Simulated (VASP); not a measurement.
# GaAuC2N2 (P-1) in VASP: single point with PBE

Aim: the single point of GaAuC2N2 with PBE.

Everything below comes from runs of VASP 6.6.1. Logs are shortened: lines on timing, memory, paths and dates and some standing lists are left out, and cuts for length are marked.

## (1) The cell of the first run

The typed cell holds 6 atoms: a = 4.455 Å, b = 4.524 Å, c = 6.613 Å, α = 101.38°, β = 100.16°, γ = 94.68°.

## (2) Single point, PBE

INCAR reads:

```
  PREC = Accurate
  ENCUT = 520
  EDIFF = 1E-6
  ISMEAR = 0
  SIGMA = 0.1
  LREAL = F
  LASPH = T
  NELM = 100
  ALGO = Fast
  ISIF = 2
  LWAVE = F
  LCHARG = F
  GGA = PE
  NBANDS = 30
```

KPOINTS reads:

```
Automatic mesh
0
Gamma
  4 4 4
```

POSCAR reads:

```
GaAuC2N2
1.0
    4.4550820500      0.0000000000      0.0000000000
   -0.3693897400      4.5092762300      0.0000000000
   -1.1661568000     -1.4052006200      6.3559935200
Ga C Au N
1 2 1 2
Direct
    0.0000000000      0.0000000000      0.0000000000
    0.8131467400      0.8131467400      0.1868532600
    0.1868532600      0.1868532600      0.8131467400
    0.5000000000      0.5000000000      0.5000000000
    0.6978417300      0.6978417300      0.3021582700
    0.3021582700      0.3021582700      0.6978417300
```

Potentials or basis: VASP PAW PBE potentials, release 64 (Ga_d, C, Au, N).

Command:

```bash
> cat potpaw_PBE.64/Ga_d/POTCAR potpaw_PBE.64/C/POTCAR potpaw_PBE.64/Au/POTCAR potpaw_PBE.64/N/POTCAR > POTCAR
> mpirun -np 1 vasp_std > vasp.out
```

OUTCAR:

```text
PREC = Accurate
   ENCUT = 520
   EDIFF = 1E-6
   ISMEAR = 0
   LREAL = F
   LASPH = T
   NELM = 100
   ISIF = 2
   GGA = PE

 ion  position               nearest neighbor table
   1  0.000  0.000  0.000-   2 1.90   3 1.90
   2  0.813  0.813  0.187-   5 1.17   1 1.90
   3  0.187  0.187  0.813-   6 1.17   1 1.90
   4  0.500  0.500  0.500-   5 2.01   6 2.01
   5  0.698  0.698  0.302-   2 1.17   4 2.01
   6  0.302  0.302  0.698-   3 1.17   4 2.01

  LATTYP: Found a triclinic cell.
 ALAT       =     4.4550820500
 B/A-ratio  =     1.4822888980
 C/A-ratio  =     1.7176553488
 COS(alpha) =     0.0017430449
 COS(beta)  =     0.3815241459
 COS(gamma) =     0.7305689471

  Lattice vectors:

 A1 = (  -4.4550820500,   0.0000000000,   0.0000000000)
 A2 = (  -4.8244717900,   4.5092762300,   0.0000000000)
 A3 = (  -2.9195355100,  -3.1040756100,  -6.3559935200)

Analysis of symmetry for initial positions (statically):
=====================================================================
 Subroutine PRICEL returns:
 Original cell was already a primitive cell.

 Routine SETGRP: Setting up the symmetry group for a
 triclinic supercell.

 Subroutine GETGRP returns: Found  2 space group operations
 (whereof  2 operations were pure point group operations)
 out of a pool of  2 trial point group operations.

The static configuration has the point symmetry S_2 .

Analysis of symmetry for dynamics (positions and initial velocities):
=====================================================================
 Subroutine PRICEL returns:
 Original cell was already a primitive cell.

 Routine SETGRP: Setting up the symmetry group for a
 triclinic supercell.

 Subroutine GETGRP returns: Found  2 space group operations
 (whereof  2 operations were pure point group operations)
 out of a pool of  2 trial point group operations.

The dynamic configuration has the point symmetry S_2 .

 Subroutine INISYM returns: Found  2 space group operations
 (whereof  2 operations are pure point group operations),
 and found     1 'primitive' translations

----------------------------------------------------------------------------------------

                                     Primitive cell

  volume of cell :     127.6868

  direct lattice vectors                    reciprocal lattice vectors
     4.455082050  0.000000000  0.000000000     0.224462757  0.018387483  0.045248138
    -0.369389740  4.509276230  0.000000000     0.000000000  0.221765079  0.049028437
    -1.166156800 -1.405200620  6.355993520     0.000000000  0.000000000  0.157331816

  length of vectors
     4.455082050  4.524380720  6.613105480     0.229715091  0.227120096  0.157331816

  position of ions in fractional coordinates (direct lattice)
     0.000000000  0.000000000  0.000000000
     0.813146740  0.813146740  0.186853260
     0.186853260  0.186853260  0.813146740
     0.500000000  0.500000000  0.500000000
     0.697841730  0.697841730  0.302158270
     0.302158270  0.302158270  0.697841730

  ion indices of the primitive-cell ions
   primitive index   ion index
                 1           1
                 2           2
                 3           3
                 4           4
                 5           5
                 6           6

----------------------------------------------------------------------------------------

 KPOINTS: Automatic mesh

Automatic generation of k-mesh.
 Grid dimensions read from file:
 generate k-points for:    4    4    4

 Generating k-lattice:

  Cartesian coordinates                     Fractional coordinates (reciprocal lattice)
     0.056115689  0.004596871  0.011312035     0.250000000 -0.000000000 -0.000000000
     0.000000000  0.055441270  0.012257109     0.000000000  0.250000000 -0.000000000
     0.000000000  0.000000000  0.039332954     0.000000000  0.000000000  0.250000000

  Length of vectors
     0.057428773  0.056780024  0.039332954

  Shift w.r.t. Gamma in fractional coordinates (k-lattice)
     0.000000000  0.000000000  0.000000000

 Subroutine IBZKPT returns following result:
 ===========================================

 Found     36 irreducible k-points:

 Following reciprocal coordinates:
            Coordinates               Weight
  0.000000  0.000000  0.000000      1.000000
  0.250000  0.000000  0.000000      2.000000
  0.500000  0.000000  0.000000      1.000000
  0.000000  0.250000  0.000000      2.000000
  0.250000  0.250000  0.000000      2.000000
  0.500000  0.250000  0.000000      2.000000
[... 16 lines left out ...]
  0.000000 -0.250000  0.250000      2.000000
  0.250000 -0.250000  0.250000      2.000000
 [... further k-points ...]
   k-points           NKPTS =     36   k-points in BZ     NKDIM =     36   number of bands    NBANDS=     30
   number of dos      NEDOS =    301   number of ions     NIONS =      6
   total plane-waves  NPLWV =  64800
   dimension x,y,z NGX =    36 NGY =   36 NGZ =   50
   dimension x,y,z NGXF=    72 NGYF=   72 NGZF=  100
   ions per type =               1   2   1   2
   NGX,Y,Z   is equivalent  to a cutoff of  13.43, 13.23, 12.57 a.u.
   NGXF,Y,Z  is equivalent  to a cutoff of  26.87, 26.46, 25.14 a.u.
 SYSTEM =  unknown system
   PREC   = accura    normal or accurate (medium, high low for compatibility)
   ISTART =      0    job   : 0-new  1-cont  2-samecut
   ICHARG =      2    charge: 1-file 2-atom 10-const
   ISPIN  =      1    spin polarized calculation?
   LNONCOLLINEAR =      F non collinear calculations
   LSORBIT =      F    spin-orbit coupling
   LASPH  =      T    aspherical Exc in radial PAW
   ENCUT  =  520.0 eV  38.22 Ry    6.18 a.u.   8.28  8.41 12.30*2*pi/ulx,y,z
   NELM   =    100;   NELMIN=  2; NELMDL= -5     # of ELM steps
   EDIFF  = 0.1E-05   stopping-criterion for ELM
   LREAL  =      F    real-space projection
   EDIFFG = 0.1E-04   stopping-criterion for IOM
   NSW    =      0    number of steps for IOM
   IBRION =     -1    ionic relax: 0-MD 1-quasi-New 2-CG
   NFREE  =      0    steps in history (QN), initial steepest desc. (CG)
   ISIF   =      2    stress and relaxation
   ISYM   =      2    0-nonsym 1-usesym 2-fastsym
   POTIM  = 0.5000    time-step for ionic-motion
   TEBEG  =    0.0;   TEEND  =   0.0 temperature during run
   PSTRESS=    0.0 pullay stress
   NELECT =      42.0000    total number of electrons
   NUPDOWN=      -1.0000    fix difference up-down
   EMIN   =  10.00;   EMAX   =-10.00  energy-range for DOS
   EFERMI =   0.00;   METHOD = LEGACY
   ISMEAR =     0;   SIGMA  =   0.10  broadening in eV -4-tet -1-fermi 0-gaus
   EFERMI_NEDOS =   21; number of points for ismear=-14 and -15
   IALGO  =     68    algorithm
   IMIX   =      4    mixing-type and parameters
     AMIX     =   0.40;   BMIX     =  1.00
     AMIX_MAG =   1.60;   BMIX_MAG =  1.00
  volume/ion in A,a.u.               =      21.28       143.61
  Fermi-wavevector in a.u.,A,eV,Ry     =   1.130080  2.135542 17.375745  1.277081
  Thomas-Fermi vector in A             =   2.266776
   LORBIT       =      0    0 simple, 1 ext, 2 COOP (PROOUT), +10 PAW based schemes
   GGA     = PE    functional components
   LHFCALC =     F    Hartree Fock is set to
   AEXX    =    0.0000 exact exchange contribution
   IVDW    =     0    specifies the selected vdW correction
   LEPSILON=     F    determine dielectric tensor
   LRPA    =     F    only Hartree local field effects (RPA)
 non-spin polarized calculation
 RMM-DIIS sequential band-by-band and
 Gauss-broadening in eV      SIGMA  =   0.10
  energy-cutoff  :      520.00
  volume of cell :      127.69
 maximum number of plane-waves:      3457
 NGX is ok and might be reduce to    36

 number of electron      42.0000004 magnetization

 Free energy of the ion-electron system (eV)
  ---------------------------------------------------
  ext. energy  EPLUGINS =         0.00000000
  ---------------------------------------------------
  free energy    TOTEN  =       -35.33757212 eV

  energy without entropy =      -35.31671642  energy(sigma->0) =      -35.32714427

 E-fermi :   1.9467     XC(G=0):  -8.1496

 val. band max:        1.9104909740   @ k =   0.2500   0.5000   0.0000
 cond. band min:       1.9478227794   @ k =  -0.2500   0.2500   0.0000
 fundamental gap:      0.0373318054
 Fermi energy:         1.9467257868

 k-point     1 :       0.0000    0.0000    0.0000
  band No.  band energies     occupation
      1     -17.8802      2.00000
      2     -17.7172      2.00000
      3     -14.9275      2.00000
      4     -14.6210      2.00000
      5     -14.6188      2.00000
      6     -14.5738      2.00000
[... 22 lines left out ...]
     29       8.0246      0.00000
     30       8.4152      0.00000

 k-point     2 :       0.2500    0.0000    0.0000
  band No.  band energies     occupation
      1     -17.8544      2.00000
      2     -17.7304      2.00000
      3     -14.9261      2.00000
      4     -14.6204      2.00000
      5     -14.6187      2.00000
      6     -14.5728      2.00000
[... 22 lines left out ...]
     29       7.3602      0.00000
     30       7.9405      0.00000

 k-point     3 :       0.5000    0.0000    0.0000
  band No.  band energies     occupation
      1     -17.8180      2.00000
      2     -17.7541      2.00000
      3     -14.9246      2.00000
      4     -14.6204      2.00000
      5     -14.6180      2.00000
      6     -14.5717      2.00000
[... 22 lines left out ...]
     29       7.0658      0.00000
     30       7.2807      0.00000

 k-point     4 :       0.0000    0.2500    0.0000
  band No.  band energies     occupation
      1     -17.8550      2.00000
      2     -17.7312      2.00000
      3     -14.9258      2.00000
      4     -14.6206      2.00000
      5     -14.6186      2.00000
      6     -14.5729      2.00000
[... 22 lines left out ...]
     29       7.3380      0.00000
     30       7.9544      0.00000

 k-point     5 :       0.2500    0.2500    0.0000
  band No.  band energies     occupation
      1     -17.8201      2.00000
      2     -17.7538      2.00000
      3     -14.9244      2.00000
      4     -14.6198      2.00000
      5     -14.6189      2.00000
      6     -14.5717      2.00000
[... 22 lines left out ...]
     29       7.2157      0.00000
     30       7.4317      0.00000
[... 526 lines left out ...]
     29       7.4289      0.00000
     30       7.5156      0.00000

 k-point    22 :      -0.2500    0.5000    0.2500
  band No.  band energies     occupation
      1     -17.8285      2.00000
      2     -17.7329      2.00000
      3     -14.9280      2.00000
      4     -14.6197      2.00000
      5     -14.6187      2.00000
      6     -14.5705      2.00000
[... 22 lines left out ...]
     29       7.3948      0.00000
     30       7.8797      0.00000

 k-point    23 :       0.0000   -0.2500    0.2500
  band No.  band energies     occupation
      1     -17.8348      2.00000
      2     -17.7524      2.00000
      3     -14.9241      2.00000
      4     -14.6206      2.00000
      5     -14.6186      2.00000
      6     -14.5729      2.00000
[... 22 lines left out ...]
     29       7.1196      0.00000
     30       8.8147      0.00000

 k-point    24 :       0.2500   -0.2500    0.2500
  band No.  band energies     occupation
      1     -17.8435      2.00000
      2     -17.7303      2.00000
      3     -14.9261      2.00000
      4     -14.6196      2.00000
      5     -14.6190      2.00000
      6     -14.5717      2.00000
[... 22 lines left out ...]
     29       7.4169      0.00000
     30       7.9243      0.00000

 [... further k-points ...]
[... 5 lines left out ...]
  --------------------------------------------------------------------------------------
  -------------------------------------------------------------------------------------
  Total       -2.2534486     -2.4759172     -4.0513397     -3.0918611      1.8219545      1.7198690
  in kB      -28.2756268    -31.0670998    -50.8350498    -38.7957869     22.8613631     21.5804237
  external PRESSURE =     -36.7259254 kB  Pullay stress =       0.0000000 kB

 VOLUME and BASIS-vectors are now :
 -----------------------------------------------------------------------------
  energy-cutoff  :      520.00
  volume of cell :      127.69
      direct lattice vectors                 reciprocal lattice vectors
     4.455082050  0.000000000  0.000000000     0.224462757  0.018387483  0.045248138
    -0.369389740  4.509276230  0.000000000     0.000000000  0.221765079  0.049028437
    -1.166156800 -1.405200620  6.355993520     0.000000000  0.000000000  0.157331816

 POSITION                                       TOTAL-FORCE (eV/Angst)
 -----------------------------------------------------------------------------------
      0.00000      0.00000      0.00000        -0.000000     -0.000000      0.000000
      3.10437      3.40414      1.18764         1.492494      1.692152     -1.873449
     -0.18483     -0.30006      5.16836        -1.492494     -1.692152      1.873449
      1.45977      1.55204      3.17800        -0.000000     -0.000000      0.000000
      2.49880      2.72217      1.92052        -1.420674     -1.647969      1.838926
      0.42073      0.38191      4.43548         1.420674      1.647969     -1.838926
 -----------------------------------------------------------------------------------
    total drift:                                0.000000      0.000000      0.000000

  FREE ENERGIE OF THE ION-ELECTRON SYSTEM (eV)
  ---------------------------------------------------
  free  energy   TOTEN  =       -35.3375721203 eV

  energy  without entropy=      -35.3167164188  energy(sigma->0) =      -35.32714427
```

Run time: 4.4 min. Hardware: 1 thread of Oxide Virtual Turin-like, shared host; peak memory 0.3 GiB.

Results:

```
Free energy            : -35.3376 eV
Pressure               : -3.7 GPa
Largest force          : 2.933 eV/Å
Band gap on the k mesh : zero (bands 21 and 22 overlap by 0.74 eV)
```

Forces in eV/Å, atoms in the order of the input:
```
Ga   0.000  0.000  0.000
C    1.492  1.692 -1.873
C   -1.492 -1.692  1.873
Au   0.000  0.000  0.000
N   -1.421 -1.648  1.839
N    1.421  1.648 -1.839
```

Stress tensor (GPa, compression positive):
```
-2.83 -3.88  2.16
-3.88 -3.11  2.29
 2.16  2.29 -5.08
```

Caveat: the k points lie up to 0.36 Å⁻¹ apart, too coarse for converged energies and pressures of a metal; spin-orbit coupling is left out, which moves the levels of the heavy elements; forces of over 1 eV/Å act on the atoms, so gaps and moduli don't describe the material at rest.

The gap in the log of VASP goes by the Fermi energy; the results here count the filled bands.